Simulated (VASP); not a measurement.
# MgSe (F-43m) in VASP: a series of runs

Runs on MgSe. Level: r2SCAN. Tasks: single point.

Program: VASP 6.6.1. These are calculated values, not measurements. Logs are shortened: lines on timing, memory, paths and dates and some standing lists are left out, and cuts for length are marked.

## 1. The cell of the first run

It takes space group F-43m (No. 216, cubic). The conventional cell has a = 6.064 Å, b = 6.064 Å, c = 6.064 Å, α = 90.00°, β = 90.00°, γ = 90.00°. Within 3.5 Å of Mg (site symmetry -43m) lie 4 Se at 2.63 Å. Se (site symmetry -43m) has 4 Mg at 2.63 Å within 3.5 Å.

## 2. Single point, r2SCAN (volume changed by +6%)

Input file POSCAR:

```
MgSe
1.0
    0.0000000000      3.0318601759      3.0318601759
    3.0318601759      0.0000000000      3.0318601759
    3.0318601759      3.0318601759      0.0000000000
Mg Se
1 1
Direct
    0.0000000000      0.0000000000      0.0000000000
    0.2500000000      0.2500000000      0.2500000000
```

Input file INCAR.step1:

```
PREC = Accurate ; ENCUT = 660
ISMEAR = 0 ; SIGMA = 0.01
LREAL = False ; LASPH = True
NELM = 120 ; NBANDS = 11
GGA = PE ; ALGO = Normal
EDIFF = 1E-5 ; LWAVE = True
LCHARG = False ; GGA_COMPAT = False
```

Input file INCAR.step2:

```
PREC = Accurate ; ENCUT = 660
EDIFF = 1E-6 ; ISMEAR = 0
SIGMA = 0.01 ; LREAL = False
LASPH = True ; NELM = 120
ALGO = Normal ; ISIF = 2
LWAVE = False ; LCHARG = True
METAGGA = R2SCAN ; LMIXTAU = True
LELF = True ; LVHAR = True
NBANDS = 11 ; ISTART = 1
GGA_COMPAT = False
```

Input file KPOINTS:

```
regular mesh
0
Gamma
  6 6 6
```

Potentials or basis: VASP PAW PBE potentials, release 64 (Mg, Se).

Run with:

```bash
cat potpaw_PBE.64/Mg/POTCAR potpaw_PBE.64/Se/POTCAR > POTCAR
cp INCAR.step1 INCAR
mpirun -np 1 vasp_std > vasp.out
cp INCAR.step2 INCAR
mpirun -np 1 vasp_std > vasp.out
```

OUTCAR:

```text
PREC = Accurate
   ENCUT = 660
   EDIFF = 1E-6
   ISMEAR = 0
   LREAL = False
   LASPH = True
   NELM = 120
   ISIF = 2
   METAGGA = R2SCAN
   ISTART = 1

 ion  position               nearest neighbor table
   1  0.000  0.000  0.000-   2 2.63   2 2.63   2 2.63   2 2.63
   2  0.250  0.250  0.250-   1 2.63   1 2.63   1 2.63   1 2.63

  LATTYP: Found a face centered cubic cell.
 ALAT       =     6.0637203518

  Lattice vectors:

 A1 = (   0.0000000000,   3.0318601759,   3.0318601759)
 A2 = (   3.0318601759,   0.0000000000,   3.0318601759)
 A3 = (   3.0318601759,   3.0318601759,   0.0000000000)

Analysis of symmetry for initial positions (statically):
=====================================================================
 Subroutine PRICEL returns:
 Original cell was already a primitive cell.

 Routine SETGRP: Setting up the symmetry group for a
 face centered cubic supercell.

 Subroutine GETGRP returns: Found 24 space group operations
 (whereof 24 operations were pure point group operations)
 out of a pool of 48 trial point group operations.

The static configuration has the point symmetry T_d .

Analysis of symmetry for dynamics (positions and initial velocities):
=====================================================================
 Subroutine PRICEL returns:
 Original cell was already a primitive cell.

 Routine SETGRP: Setting up the symmetry group for a
 face centered cubic supercell.

 Subroutine GETGRP returns: Found 24 space group operations
 (whereof 24 operations were pure point group operations)
 out of a pool of 48 trial point group operations.

The dynamic configuration has the point symmetry T_d .

 Subroutine INISYM returns: Found 24 space group operations
 (whereof 24 operations are pure point group operations),
 and found     1 'primitive' translations

----------------------------------------------------------------------------------------

                                     Primitive cell

  volume of cell :      55.7388

  direct lattice vectors                    reciprocal lattice vectors
     0.000000000  3.031860176  3.031860176    -0.164915257  0.164915257  0.164915257
     3.031860176  0.000000000  3.031860176     0.164915257 -0.164915257  0.164915257
     3.031860176  3.031860176  0.000000000     0.164915257  0.164915257 -0.164915257

  length of vectors
     4.287697780  4.287697780  4.287697780     0.285641604  0.285641604  0.285641604

  position of ions in fractional coordinates (direct lattice)
     0.000000000  0.000000000  0.000000000
     0.250000000  0.250000000  0.250000000

  ion indices of the primitive-cell ions
   primitive index   ion index
                 1           1
                 2           2

----------------------------------------------------------------------------------------

 KPOINTS: regular mesh

Automatic generation of k-mesh.
 Grid dimensions read from file:
 generate k-points for:    6    6    6

 Generating k-lattice:

  Cartesian coordinates                     Fractional coordinates (reciprocal lattice)
    -0.027485876  0.027485876  0.027485876     0.166666667  0.000000000  0.000000000
     0.027485876 -0.027485876  0.027485876     0.000000000  0.166666667  0.000000000
     0.027485876  0.027485876 -0.027485876     0.000000000  0.000000000  0.166666667

  Length of vectors
     0.047606934  0.047606934  0.047606934

  Shift w.r.t. Gamma in fractional coordinates (k-lattice)
     0.000000000  0.000000000  0.000000000

 Subroutine IBZKPT returns following result:
 ===========================================

 Found     16 irreducible k-points:

 Following reciprocal coordinates:
            Coordinates               Weight
  0.000000  0.000000  0.000000      1.000000
  0.166667  0.000000  0.000000      8.000000
  0.333333  0.000000  0.000000      8.000000
  0.500000  0.000000  0.000000      4.000000
  0.166667  0.166667  0.000000      6.000000
  0.333333  0.166667  0.000000     24.000000
[... 8 lines left out ...]
 -0.333333  0.333333  0.166667     24.000000
 -0.333333  0.500000  0.166667     12.000000
   k-points           NKPTS =     16   k-points in BZ     NKDIM =     16   number of bands    NBANDS=     11
   number of dos      NEDOS =    301   number of ions     NIONS =      2
   total plane-waves  NPLWV =  46656
   dimension x,y,z NGX =    36 NGY =   36 NGZ =   36
   dimension x,y,z NGXF=    72 NGYF=   72 NGZF=   72
   ions per type =               1   1
   NGX,Y,Z   is equivalent  to a cutoff of  13.96, 13.96, 13.96 a.u.
   NGXF,Y,Z  is equivalent  to a cutoff of  27.92, 27.92, 27.92 a.u.
 SYSTEM =  unknown system
   PREC   = accura    normal or accurate (medium, high low for compatibility)
   ISTART =      1    job   : 0-new  1-cont  2-samecut
   ICHARG =      0    charge: 1-file 2-atom 10-const
   ISPIN  =      1    spin polarized calculation?
   LNONCOLLINEAR =      F non collinear calculations
   LSORBIT =      F    spin-orbit coupling
   LASPH  =      T    aspherical Exc in radial PAW
   ENCUT  =  660.0 eV  48.51 Ry    6.96 a.u.   8.98  8.98  8.98*2*pi/ulx,y,z
   NELM   =    120;   NELMIN=  2; NELMDL=  0     # of ELM steps
   EDIFF  = 0.1E-05   stopping-criterion for ELM
   LREAL  =      F    real-space projection
   EDIFFG = 0.1E-04   stopping-criterion for IOM
   NSW    =      0    number of steps for IOM
   IBRION =     -1    ionic relax: 0-MD 1-quasi-New 2-CG
   NFREE  =      0    steps in history (QN), initial steepest desc. (CG)
   ISIF   =      2    stress and relaxation
   ISYM   =      2    0-nonsym 1-usesym 2-fastsym
   POTIM  = 0.5000    time-step for ionic-motion
   TEBEG  =    0.0;   TEEND  =   0.0 temperature during run
   PSTRESS=    0.0 pullay stress
   NELECT =       8.0000    total number of electrons
   NUPDOWN=      -1.0000    fix difference up-down
   EMIN   =  10.00;   EMAX   =-10.00  energy-range for DOS
   EFERMI =   0.00;   METHOD = LEGACY
   ISMEAR =     0;   SIGMA  =   0.01  broadening in eV -4-tet -1-fermi 0-gaus
   EFERMI_NEDOS =   21; number of points for ismear=-14 and -15
   IALGO  =     38    algorithm
   IMIX   =      4    mixing-type and parameters
     AMIX     =   0.40;   BMIX     =  1.00
     AMIX_MAG =   1.60;   BMIX_MAG =  1.00
  volume/ion in A,a.u.               =      27.87       188.07
  Fermi-wavevector in a.u.,A,eV,Ry     =   0.857141  1.619762  9.996076  0.734691
  Thomas-Fermi vector in A             =   1.974150
   LORBIT       =      0    0 simple, 1 ext, 2 COOP (PROOUT), +10 PAW based schemes
   METAGGA = R2SCAN    functional components
   LHFCALC =     F    Hartree Fock is set to
   AEXX    =    0.0000 exact exchange contribution
   IVDW    =     0    specifies the selected vdW correction
   LEPSILON=     F    determine dielectric tensor
   LRPA    =     F    only Hartree local field effects (RPA)
 non-spin polarized calculation
 Gauss-broadening in eV      SIGMA  =   0.01
  energy-cutoff  :      660.00
  volume of cell :       55.74
 maximum number of plane-waves:      2168
   NGX = 17   NGY = 17   NGZ = 17

 number of electron       7.9999999 magnetization

 Free energy of the ion-electron system (eV)
  ---------------------------------------------------
  ext. energy  EPLUGINS =         0.00000000
  ---------------------------------------------------
  free energy    TOTEN  =       -21.36868754 eV

  energy without entropy =      -21.36868754  energy(sigma->0) =      -21.36868754

 E-fermi :   0.0786     XC(G=0):  -8.3112

 val. band max:        0.0322019348   @ k =   0.0000   0.0000   0.0000
 cond. band min:       3.0830184289   @ k =   0.0000   0.0000   0.0000
 fundamental gap:      3.0508164941
 Fermi energy:         0.0785539116

 k-point     1 :       0.0000    0.0000    0.0000
  band No.  band energies     occupation
      1     -11.7883      2.00000
      2       0.0322      2.00000
      3       0.0322      2.00000
      4       0.0322      2.00000
      5       3.0830      0.00000
      6       7.6434      0.00000
      7       7.6434      0.00000
      8       7.6434      0.00000
      9      10.8172      0.00000
     10      10.8172      0.00000
     11      12.2258      0.00000

 k-point     2 :       0.1667    0.0000    0.0000
  band No.  band energies     occupation
      1     -11.6732      2.00000
      2      -1.0431      2.00000
      3      -0.0626      2.00000
      4      -0.0626      2.00000
      5       4.1105      0.00000
      6       7.4233      0.00000
      7       7.8927      0.00000
      8       7.8927      0.00000
      9      10.1467      0.00000
     10      10.1467      0.00000
     11      11.9314      0.00000

 k-point     3 :       0.3333    0.0000    0.0000
  band No.  band energies     occupation
      1     -11.4227      2.00000
      2      -2.4192      2.00000
      3      -0.2347      2.00000
      4      -0.2347      2.00000
      5       4.7595      0.00000
      6       7.7122      0.00000
      7       7.7122      0.00000
      8       8.0807      0.00000
      9      11.0000      0.00000
     10      11.0000      0.00000
     11      11.2709      0.00000

 k-point     4 :       0.5000    0.0000    0.0000
  band No.  band energies     occupation
      1     -11.2849      2.00000
      2      -2.9734      2.00000
      3      -0.3136      2.00000
      4      -0.3136      2.00000
      5       4.7313      0.00000
      6       7.4631      0.00000
      7       7.4631      0.00000
      8       8.5736      0.00000
      9      12.0840      0.00000
     10      13.2538      0.00000
     11      13.2538      0.00000
[... 127 lines left out ...]
 k-point    14 :       0.5000    0.3333    0.1667
  band No.  band energies     occupation
      1     -11.2526      2.00000
      2      -2.3659      2.00000
      3      -1.2593      2.00000
      4      -0.6658      2.00000
      5       5.6716      0.00000
      6       6.6739      0.00000
      7       7.3588      0.00000
      8       9.6417      0.00000
      9      10.4363      0.00000
     10      12.8345      0.00000
     11      14.1868      0.00000

 k-point    15 :      -0.3333    0.3333    0.1667
  band No.  band energies     occupation
      1     -11.1595      2.00000
      2      -2.4629      2.00000
      3      -1.5886      2.00000
      4      -0.8576      2.00000
      5       5.8047      0.00000
      6       6.7081      0.00000
      7       8.2668      0.00000
      8       9.1619      0.00000
      9      10.5946      0.00000
     10      12.6831      0.00000
     11      14.0197      0.00000

 k-point    16 :      -0.3333    0.5000    0.1667
  band No.  band energies     occupation
      1     -11.1168      2.00000
      2      -2.4490      2.00000
      3      -1.4853      2.00000
      4      -1.1973      2.00000
      5       5.0414      0.00000
      6       6.6213      0.00000
      7       8.9509      0.00000
      8       9.3154      0.00000
      9      11.9656      0.00000
     10      13.5366      0.00000
     11      13.9157      0.00000

------------------------ aborting loop because EDIFF is reached ----------------------------------------

  FORCE on cell =-STRESS in cart. coord.  units (eV):
  Direction    XX          YY          ZZ          XY          YZ          ZX
  --------------------------------------------------------------------------------------
  -------------------------------------------------------------------------------------
  Total       -0.9640950     -0.9640950     -0.9640950     -0.0000000      0.0000000     -0.0000000
  in kB      -27.7123212    -27.7123212    -27.7123212     -0.0000000      0.0000000     -0.0000000
  external PRESSURE =     -27.7123212 kB  Pullay stress =       0.0000000 kB

 VOLUME and BASIS-vectors are now :
 -----------------------------------------------------------------------------
  energy-cutoff  :      660.00
  volume of cell :       55.74
      direct lattice vectors                 reciprocal lattice vectors
     0.000000000  3.031860176  3.031860176    -0.164915257  0.164915257  0.164915257
     3.031860176  0.000000000  3.031860176     0.164915257 -0.164915257  0.164915257
     3.031860176  3.031860176  0.000000000     0.164915257  0.164915257 -0.164915257

 POSITION                                       TOTAL-FORCE (eV/Angst)
 -----------------------------------------------------------------------------------
      0.00000      0.00000      0.00000         0.000000      0.000000      0.000000
      1.51593      1.51593      1.51593        -0.000000     -0.000000     -0.000000
 -----------------------------------------------------------------------------------
    total drift:                                0.000000      0.000000      0.000000

  FREE ENERGIE OF THE ION-ELECTRON SYSTEM (eV)
  ---------------------------------------------------
  free  energy   TOTEN  =       -21.3686875373 eV

  energy  without entropy=      -21.3686875373  energy(sigma->0) =      -21.36868754
```

Run time: 57 s. Hardware: 1 thread of AMD EPYC 9R45 (Zen 5), shared host; peak memory 0.19 GiB.

What came out:

```
Free energy            : -21.3687 eV
Pressure               : -2.8 GPa
Band gap on the k mesh : 3.05 eV, direct
```

Levels at points of the mesh, in eV from the valence-band top:
```csv
k point,band 1,band 2,band 3,band 4,band 5,band 6,band 7,band 8,band 9
"(0.00, 0.00, 0.00)",-11.82,0.00,0.00,0.00,3.05,7.61,7.61,7.61,10.79
"(0.50, 0.00, 0.00)",-11.32,-3.01,-0.35,-0.35,4.70,7.43,7.43,8.54,12.05
"(0.50, 0.50, 0.00)",-11.15,-2.75,-1.04,-1.04,3.92,5.42,11.08,11.77,11.77
```

Caveat: the cell differs from its parent crystal (volume changed by +6%); the PAW data sets were made with another functional, which shifts forces and pressure a little.

## 3. Single point, r2SCAN

This run uses another cell than the first one, of 26.29 Å³/atom, 0.943 times its volume.

Input file POSCAR:

```
MgSe
1.0
    0.0000000000      2.9735406511      2.9735406511
    2.9735406511      0.0000000000      2.9735406511
    2.9735406511      2.9735406511      0.0000000000
Mg Se
1 1
Direct
    0.0000000000      0.0000000000      0.0000000000
    0.2500000000      0.2500000000      0.2500000000
```

Input file INCAR.step1:

```
SYSTEM = MgSe
PREC = Accurate ; ENCUT = 660
ISMEAR = 0 ; SIGMA = 0.01
LREAL = .FALSE. ; LASPH = .TRUE.
NELM = 120 ; NBANDS = 11
GGA = PE ; ALGO = Normal
EDIFF = 1E-5 ; LWAVE = .TRUE.
LCHARG = .FALSE. ; GGA_COMPAT = .FALSE.
```

Input file INCAR.step2:

```
SYSTEM = MgSe
PREC = Accurate ; ENCUT = 660
EDIFF = 1E-6 ; ISMEAR = 0
SIGMA = 0.01 ; LREAL = .FALSE.
LASPH = .TRUE. ; NELM = 120
ALGO = Normal ; ISIF = 2
LWAVE = .FALSE. ; LCHARG = .FALSE.
METAGGA = R2SCAN ; LMIXTAU = .TRUE.
NBANDS = 11 ; ISTART = 1
GGA_COMPAT = .FALSE.
```

Input file KPOINTS:

```
regular mesh
0
G
  8 8 8
  0 0 0
```

Potentials or basis: VASP PAW PBE potentials, release 64 (Mg, Se).

Run with:

```bash
cat potpaw_PBE.64/Mg/POTCAR potpaw_PBE.64/Se/POTCAR > POTCAR
cp INCAR.step1 INCAR
mpirun -np 1 vasp_std > vasp.out
cp INCAR.step2 INCAR
mpirun -np 1 vasp_std > vasp.out
```

Wall time 74 s (1 thread of AMD EPYC 9R45 (Zen 5), shared host); peak memory 0.19 GiB.

It converged, with:

| Quantity | Value |
| --- | --- |
| Free energy | -21.3997 eV |
| Pressure | -0.2 GPa |
| Band gap on the k mesh | 3.32 eV, direct |

Levels at points of the mesh, in eV from the valence-band top:
```tsv
k point	band 1	band 2	band 3	band 4	band 5	band 6	band 7	band 8	band 9
(0.00, 0.00, 0.00)	-12.00	0.00	0.00	0.00	3.32	7.77	7.77	7.77	10.93
(0.50, 0.00, 0.00)	-11.42	-3.21	-0.37	-0.37	4.90	7.52	7.52	8.80	12.49
(0.50, 0.50, 0.00)	-11.23	-2.92	-1.12	-1.12	3.88	5.51	11.64	12.21	12.21
```

Caveat: the PAW data sets were made with another functional, which shifts forces and pressure a little.
